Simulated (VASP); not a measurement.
# CoO (P1) in VASP: notebook

The runs below take CoO through single point, with PBE+D3(BJ).

Program: VASP 6.6.1. These are calculated values, not measurements. Logs are shortened: lines on timing, memory, paths and dates and some standing lists are left out, and cuts for length are marked.

## Step 1: The cell of the first run

The typed cell holds 16 atoms: a = 6.431 Å, b = 6.431 Å, c = 6.431 Å, α = 60.85°, β = 60.85°, γ = 60.85°.

## Step 2: Single point, PBE+D3(BJ)

INCAR reads:

```
  PREC = Accurate
  ENCUT = 520
  EDIFF = 1E-6
  ISMEAR = -1
  SIGMA = 0.3
  LREAL = Auto
  LASPH = T
  NELM = 60
  ALGO = Normal
  ISIF = 2
  LWAVE = F
  LCHARG = F
  GGA = PE
  IVDW = 12
  NBANDS = 74
```

KPOINTS reads:

```
Automatic mesh
0
Gamma
  3 3 3
```

POSCAR reads:

```
CoO
1.0
   -3.2569810000     -1.8804190000      5.2171030000
    3.2569810000     -1.8804190000      5.2171030000
    0.0000000000      3.7608380000      5.2171030000
Co O
8 8
Direct
    1.0707369851      0.9501959074      0.9680822755
    0.4904399673      0.4753953601      0.5322949568
    0.5304859065      0.4237920081      1.0331852427
    1.0237241452      0.9145125778      0.5807474718
    0.4692075511      1.0046113499      0.5163469056
    0.9533768640      0.4978015935      1.0322496060
    1.0158250418      0.6090679867      0.3396263609
    0.5106766836      0.9798228039      1.0309573440
    0.3398005788      0.3658062570      0.3955598461
    0.8635956857      0.8263526070      0.9088694803
    0.8755920735      0.9161818099      0.3729715702
    0.3016837610      0.3893416258      0.9314459349
    0.8825832719      0.3674743413      0.9083433232
    0.3224577288      0.8451196663      0.3524040966
    0.4149584197      0.8683844606      0.8438338306
    0.8558222099      0.2555423802      0.4910956258
```

Potentials or basis: VASP PAW PBE potentials, release 64 (Co, O).

Started as:

```
$ cat potpaw_PBE.64/Co/POTCAR potpaw_PBE.64/O/POTCAR > POTCAR
$ mpirun -np 1 vasp_std > vasp.out
```

OUTCAR:

```text
PREC = Accurate
   ENCUT = 520
   EDIFF = 1E-6
   ISMEAR = -1
   LREAL = Auto
   LASPH = T
   NELM = 60
   ISIF = 2
   GGA = PE
   IVDW = 12
 IVDW          = 12

 ion  position               nearest neighbor table
   1  0.071  0.950  0.968-  15 1.84  10 2.09  11 2.22  13 2.26   7 2.34   4 2.78   5 2.79
   2  0.490  0.475  0.532-  16 2.03  14 2.05   9 2.08  12 2.15   4 2.96
   3  0.530  0.424  0.033-  13 1.90   9 1.97  12 2.01  15 2.37   7 2.89   8 2.93   5 2.96   6 2.98

   4  0.024  0.915  0.581-  14 1.76  10 1.77  16 1.84  11 1.98   1 2.78   6 2.85   2 2.96   5 2.99
                             7 3.07
   5  0.469  0.005  0.516-  15 1.76   9 1.92  11 2.17  14 2.45   1 2.79   3 2.96   4 2.99   8 3.08

   6  0.953  0.498  0.032-  13 1.71  10 1.75  12 1.85  16 2.49   7 2.65   4 2.85   3 2.98   8 3.02

   7  0.016  0.609  0.340-  11 1.80   9 1.98   1 2.34  16 2.51   6 2.65   3 2.89   4 3.07
   8  0.511  0.980  0.031-  14 1.82  10 1.89  15 2.08  12 2.21   3 2.93   6 3.02   5 3.08
   9  0.340  0.366  0.396-   5 1.92   3 1.97   7 1.98   2 2.08
  10  0.864  0.826  0.909-   6 1.75   4 1.77   8 1.89   1 2.09
  11  0.876  0.916  0.373-   7 1.80   4 1.98   5 2.17   1 2.22
  12  0.302  0.389  0.931-   6 1.85   3 2.01   2 2.15   8 2.21
  13  0.883  0.367  0.908-   6 1.71   3 1.90   1 2.26
  14  0.322  0.845  0.352-   4 1.76   8 1.82   2 2.05   5 2.45
  15  0.415  0.868  0.844-   5 1.76   1 1.84   8 2.08   3 2.37
  16  0.856  0.256  0.491-   4 1.84   2 2.03   6 2.49   7 2.51

  LATTYP: Found a trigonal (rhomboedric) cell.
 ALAT       =     6.4313347118
 COS(alpha) =     0.4870697897

  Lattice vectors:

 A1 = (  -3.2569810000,  -1.8804190000,   5.2171030000)
 A2 = (   3.2569810000,  -1.8804190000,   5.2171030000)
 A3 = (   0.0000000000,   3.7608380000,   5.2171030000)

Analysis of symmetry for initial positions (statically):
=====================================================================
 Subroutine PRICEL returns:
 Original cell was already a primitive cell.

 Routine SETGRP: Setting up the symmetry group for a
 trigonal (rhombohedral) supercell.

 Subroutine GETGRP returns: Found  1 space group operations
 (whereof  1 operations were pure point group operations)
 out of a pool of 12 trial point group operations.

The static configuration has the point symmetry C_1 .

Analysis of symmetry for dynamics (positions and initial velocities):
=====================================================================
 Subroutine PRICEL returns:
 Original cell was already a primitive cell.

 Routine SETGRP: Setting up the symmetry group for a
 trigonal (rhombohedral) supercell.
[... 128 lines left out ...]
   ISIF   =      2    stress and relaxation
   ISYM   =      2    0-nonsym 1-usesym 2-fastsym
   POTIM  = 0.5000    time-step for ionic-motion
   TEBEG  =    0.0;   TEEND  =   0.0 temperature during run
   PSTRESS=    0.0 pullay stress
   NELECT =     120.0000    total number of electrons
   NUPDOWN=      -1.0000    fix difference up-down
   EMIN   =  10.00;   EMAX   =-10.00  energy-range for DOS
   EFERMI =   0.00;   METHOD = LEGACY
   ISMEAR =    -1;   SIGMA  =   0.30  broadening in eV -4-tet -1-fermi 0-gaus
   EFERMI_NEDOS =   21; number of points for ismear=-14 and -15
   IALGO  =     38    algorithm
   IMIX   =      4    mixing-type and parameters
     AMIX     =   0.40;   BMIX     =  1.00
     AMIX_MAG =   1.60;   BMIX_MAG =  1.00
  volume/ion in A,a.u.               =      11.98        80.86
  Fermi-wavevector in a.u.,A,eV,Ry     =   1.400399  2.646370 26.682615  1.961117
  Thomas-Fermi vector in A             =   2.523363
   LORBIT       =      0    0 simple, 1 ext, 2 COOP (PROOUT), +10 PAW based schemes
   GGA     = PE    functional components
   LHFCALC =     F    Hartree Fock is set to
   AEXX    =    0.0000 exact exchange contribution
   IVDW    =    12    specifies the selected vdW correction
   LEPSILON=     F    determine dielectric tensor
   LRPA    =     F    only Hartree local field effects (RPA)
 non-spin polarized calculation
  energy-cutoff  :      520.00
  volume of cell :      191.71
 maximum number of plane-waves:      5186
   NGX = 23   NGY = 23   NGZ = 23

 number of electron     120.0000005 magnetization

 Free energy of the ion-electron system (eV)
  ---------------------------------------------------
  ext. energy  EPLUGINS =         0.00000000
  ---------------------------------------------------
  free energy    TOTEN  =      -103.86876436 eV

  energy without entropy =      -96.79399738  energy(sigma->0) =     -100.33138087

 E-fermi :   5.1819     XC(G=0): -11.0031

 val. band max:        5.1711036804   @ k =   0.3333   0.0000  -0.3333
 cond. band min:       5.1831293574   @ k =   0.3333  -0.3333   0.3333
 fundamental gap:      0.0120256770
 Fermi energy:         5.1818761483

 k-point     1 :       0.0000    0.0000    0.0000
  band No.  band energies     occupation
      1     -15.4315      2.00000
      2     -14.4075      2.00000
      3     -14.1366      2.00000
      4     -13.9213      2.00000
      5     -13.6436      2.00000
      6     -13.5632      2.00000
[... 1039 lines left out ...]
     71       6.0592      0.10193
     72       6.4414      0.02960
 [bands above 72 left out]

------------------------ aborting loop because EDIFF is reached ----------------------------------------

 Edisp (eV)   -3.34032

 E8    (eV) :    -1.2945

  FORCE on cell =-STRESS in cart. coord.  units (eV):
  Direction    XX          YY          ZZ          XY          YZ          ZX
  --------------------------------------------------------------------------------------
  -------------------------------------------------------------------------------------
  Total     -18.14150   -11.32757   -14.65752    -0.93189     1.34422     2.24595
  in kB    -151.61193   -94.66662  -122.49560    -7.78800    11.23392    18.76983
  external pressure =     -122.92 kB  Pullay stress =        0.00 kB

 VOLUME and BASIS-vectors are now :
 -----------------------------------------------------------------------------
  energy-cutoff  :      520.00
  volume of cell :      191.71
      direct lattice vectors                 reciprocal lattice vectors
    -3.256981000 -1.880419000  5.217103000    -0.153516401 -0.088632728  0.063892419
     3.256981000 -1.880419000  5.217103000     0.153516401 -0.088632728  0.063892419
     0.000000000  3.760838000  5.217103000     0.000000000  0.177265457  0.063892419

 POSITION                                       TOTAL-FORCE (eV/Angst)
 -----------------------------------------------------------------------------------
      2.86438      1.72102     10.37690         0.829447     -0.144262     -0.072667
     -0.04900      0.18570      7.81590        -0.397560     -0.291098      0.019110
     -0.34750     -1.66964      5.15170        -0.195236      0.049627     -0.213963
      2.90128      0.41982      7.92470         0.990953     -1.216262     -0.427138
     -1.51318      1.05092      5.16580        -0.062948     -1.296524     -0.231164
     -1.48380     -2.60754      7.73920        -0.839052      1.221843      1.163899
[... 8 lines left out ...]
      1.47680      0.76030     11.09770        -0.040692      1.088786      0.805828
     -1.95510     -0.24290      8.36020         1.657912     -0.687725      0.384049
 -----------------------------------------------------------------------------------
    total drift:                               -0.007040     -0.006576     -0.001820

  FREE ENERGIE OF THE ION-ELECTRON SYSTEM (eV)
  ---------------------------------------------------
  free  energy   TOTEN  =      -107.2090807615 eV

  energy  without entropy=     -100.1343137734  energy(sigma->0) =     -103.67169727
```

Run time: 8.8 min. Hardware: 1 thread of AMD EPYC 9R45 (Zen 5), shared host; peak memory 0.36 GiB.

Results:

| Quantity | Value |
| --- | --- |
| Free energy | -107.2091 eV |
| Pressure | -12.3 GPa |
| Largest force | 2.660 eV/Å |
| Band gap on the k mesh | zero (bands 60 and 61 overlap by 0.11 eV) |
| Dispersion energy per atom | -0.209 eV |

Forces on the atoms (eV/Å):
```
Co   0.829 -0.144 -0.073
Co  -0.398 -0.291  0.019
Co  -0.195  0.050 -0.214
Co   0.991 -1.216 -0.427
Co  -0.063 -1.297 -0.231
Co  -0.839  1.222  1.164
Co  -1.058  1.197 -0.085
Co   0.691 -0.248 -0.286
O   -0.160 -0.555  0.019
O    1.735  0.287  1.303
O    0.046  0.499 -1.154
O   -1.663 -0.700  0.219
O    0.005  1.058 -2.440
O   -1.538 -0.263  0.997
O   -0.041  1.089  0.806
O    1.658 -0.688  0.384
```

Caveat: the k points lie up to 0.39 Å⁻¹ apart; so wide a smearing shifts energies and pressures; the run has no spin polarisation; semilocal functionals often make such compounds metallic where correlation or magnetic order opens a gap, which also shifts bond lengths; forces of over 1 eV/Å act on the atoms, so gaps and moduli don't describe the material at rest. With open d or f shells a metallic result of PBE can be an artefact of self-interaction; +U or a hybrid may open a gap.

## Step 3: Single point, PBE+D3(BJ)

INCAR reads:

```
SYSTEM = CoO
PREC     = Accurate       ! precision mode
ENCUT    = 520            ! plane-wave cutoff, eV
EDIFF    = 1E-7           ! SCF threshold, eV
ISMEAR   = -1             ! smearing method
SIGMA    = 0.3            ! smearing width, eV
LREAL    = Auto         
LASPH    = .TRUE.         ! aspherical terms in the spheres
NELM     = 100            ! most SCF steps
ALGO     = Normal         ! electronic algorithm
ISIF     = 2              ! what is computed and relaxed
LWAVE    = .FALSE.        ! write WAVECAR
LCHARG   = .FALSE.        ! write CHGCAR
GGA      = PE             ! functional
IVDW     = 12             ! dispersion correction
NBANDS   = 74             ! bands
```

KPOINTS reads:

```
regular mesh
0
G
  3 3 3
  0 0 0
```

POSCAR reads:

```
CoO
1.0
   -3.2569810000     -1.8804190000      5.2171030000
    3.2569810000     -1.8804190000      5.2171030000
    0.0000000000      3.7608380000      5.2171030000
Co O
8 8
Direct
    1.0650832833      0.9725435970      0.9352682303
    0.5741728249      0.4452804550      0.4346104026
    0.4912579368      0.4256143239      1.0734852231
    1.0078206591      0.8394131676      0.6605372486
    0.4460392412      0.9991588326      0.5216597782
    0.9508062321      0.4842698906      1.0701456451
    0.9979046988      0.5655718114      0.3342050192
    0.4420083627      0.9642711576      1.0642294960
    0.2676516126      0.3387604094      0.4303319334
    0.7921231277      0.8712147773      1.0336186243
    0.9115927276      0.7784633049      0.4896019118
    0.3028324865      0.3925781743      0.9797719070
    0.8769782715      0.3350346740      0.8721705564
    0.3445124245      0.8120312709      0.4333041570
    0.4057763268      0.8089103948      0.8914821618
    0.8612564467      0.2995092336      0.5177904073
```

Potentials or basis: VASP PAW PBE potentials, release 64 (Co, O).

Started as:

```
$ cat potpaw_PBE.64/Co/POTCAR potpaw_PBE.64/O/POTCAR > POTCAR
$ mpirun -np 1 vasp_std > vasp.out
```

It took 9.1 min on 1 thread of AMD EPYC 9R45 (Zen 5), shared host; peak memory 0.35 GiB.

The run converged. Its results:

* Free energy: -105.7431 eV
* Pressure: -13.5 GPa
* Largest force: 2.826 eV/Å
* Band gap on the k mesh: zero (bands 60 and 61 overlap by 0.02 eV)
* Dispersion energy per atom: -0.205 eV

Forces on the atoms (eV/Å):
```
Co   1.241 -0.236  0.794
Co   0.368  0.423  0.217
Co  -1.051 -0.408  2.335
Co   0.222 -0.334  0.700
Co   0.101  0.609 -0.037
Co  -0.223 -1.220 -2.104
Co   0.490  1.645  1.387
Co   0.000  0.137  0.059
O   -1.763 -1.544  1.418
O   -0.809 -0.564 -0.935
O    0.967 -0.251 -0.674
O   -0.580  0.355 -2.743
O   -0.117  2.603  0.938
O   -0.458 -0.053  0.104
O    0.452 -0.298  0.441
O    1.160 -0.862 -1.901
```

Stress tensor (GPa, compression positive):
```
-16.99   1.07  -1.26
  1.07 -11.95   2.35
 -1.26   2.35 -11.62
```

Levels at points of the mesh, in eV from the Fermi level:
```
           k point  band 59  band 60  band 61  band 62  band 63  band 64
(0.00, 0.00, 0.00)    -0.28    -0.13    -0.01     0.15     0.21     0.28
```

Caveat: the k points lie up to 0.39 Å⁻¹ apart; so wide a smearing shifts energies and pressures; the run has no spin polarisation; semilocal functionals often make such compounds metallic where correlation or magnetic order opens a gap, which also shifts bond lengths; forces of over 1 eV/Å act on the atoms, so gaps and moduli don't describe the material at rest. Spin polarisation is off, so any magnetic state and its effect on volume and gap are missing.

## Step 4: Single point, PBE+D3(BJ)

INCAR reads:

```
  ALGO = Normal
  EDIFF = 1E-6
  ENCUT = 520
  GGA = PE
  ISIF = 2
  ISMEAR = -1
  IVDW = 12
  LASPH = T
  LCHARG = F
  LREAL = Auto
  LWAVE = F
  NBANDS = 74
  NELM = 80
  PREC = Accurate
  SIGMA = 0.3
```

KPOINTS reads:

```
k-points
0
Gamma
  3 3 3
```

POSCAR reads:

```
CoO
1.0
   -3.2569810000     -1.8804190000      5.2171030000
    3.2569810000     -1.8804190000      5.2171030000
    0.0000000000      3.7608380000      5.2171030000
Co O
8 8
Direct
    1.0715028932      1.0750030672      0.8942237319
    0.5975554174      0.3809744794      0.4155579714
    0.5033668135      0.4465350420      1.0882982721
    0.9758100888      0.8334082756      0.6536810646
    0.4509212833      0.9516303755      0.5299576285
    0.9752788450      0.3866048552      1.0926586004
    0.9497910164      0.5011853905      0.4259273077
    0.3915454929      1.0027556903      1.0291510660
    0.3617057449      0.3442662818      0.4526978329
    0.8226807763      0.8442651822      0.9720857033
    0.9786921974      0.7549880985      0.4096548079
    0.2975211004      0.3337816742      1.0657501684
    0.8504988083      0.3486843980      0.8328640813
    0.2658680968      0.8622179066      0.5180957952
    0.3593296306      0.7934433082      0.9870928066
    0.9446939011      0.1820551261      0.4146044788
```

Started as:

```
$ cat potpaw_PBE.64/Co/POTCAR potpaw_PBE.64/O/POTCAR > POTCAR
$ mpirun -np 1 vasp_std > vasp.out
```

Run time: 8.2 min. Hardware: 1 thread of AMD EPYC 9R45 (Zen 5), shared host; peak memory 0.37 GiB.

The run converged. Its results:

| Property | Result |
| --- | --- |
| Free energy | -103.5477 eV |
| Pressure | 0.9 GPa |
| Largest force | 9.023 eV/Å |
| Band gap on the k mesh | zero (bands 60 and 61 overlap by 0.02 eV) |
| Dispersion energy per atom | -0.206 eV |

Forces in eV/Å, atoms in the order of the input:
```
Co  -3.214  1.634 -0.400
Co  -4.801 -1.933  7.391
Co  -0.334 -0.698 -1.112
Co   1.057  0.583 -1.115
Co  -0.076 -1.077  3.848
Co   0.219 -1.640  0.000
Co  -0.965  1.890 -1.162
Co   1.521 -1.461  5.355
O    2.503  3.089 -6.631
O   -0.202 -0.040 -0.546
O    1.536  0.426  0.780
O   -1.010 -0.775 -0.896
O    3.415 -0.704 -0.009
O   -2.184  0.178 -2.015
O   -1.140 -0.093 -3.939
O    3.676  0.620  0.450
```

Stress tensor (GPa, compression positive):
```
-2.84  0.58 -5.22
 0.58 -0.96 -4.93
-5.22 -4.93  6.49
```

Levels at points of the mesh, in eV from the Fermi level:
| k point | band 57 | band 58 | band 59 | band 60 | band 61 | band 62 | band 63 | band 64 | band 65 | band 66 |
| --- | --- | --- | --- | --- | --- | --- | --- | --- | --- | --- |
| (0.00, 0.00, 0.00) | -0.35 | -0.25 | -0.19 | -0.12 | -0.07 | 0.11 | 0.25 | 0.32 | 0.46 | 0.57 |

Caveat: the k points lie up to 0.39 Å⁻¹ apart; so wide a smearing shifts energies and pressures; the run has no spin polarisation; semilocal functionals often make such compounds metallic where correlation or magnetic order opens a gap, which also shifts bond lengths; forces of over 1 eV/Å act on the atoms, so gaps and moduli don't describe the material at rest. With open d or f shells a metallic result of PBE can be an artefact of self-interaction; +U or a hybrid may open a gap.

## Step 5: The runs side by side

| cell | gap on the mesh (eV) | pressure (GPa) | largest force (eV/Å) |
| --- | --- | --- | --- |
| as given, atomic positions A | none | -12.3 | 2.66 |
| as given, atomic positions B | none | -13.5 | 2.83 |
| as given, atomic positions C | none | 0.9 | 9.02 |

Alike in all rows: task single point; level PBE+D3(BJ); potentials or basis VASP PAW PBE potentials, release 64 (Co, O); no spin polarisation; k mesh 3 × 3 × 3; cutoff (eV) 520; smearing fermi-dirac 0.3 eV.

Caveats: all runs use coarse meshes; so wide a smearing shifts energies and pressures; the run has no spin polarisation; semilocal functionals often make such compounds metallic where correlation or magnetic order opens a gap, which also shifts bond lengths; forces of over 1 eV/Å act on the atoms, so gaps and moduli don't describe the material at rest.

Total energies depend on the potentials used, so only differences within one code and one set of settings carry meaning.
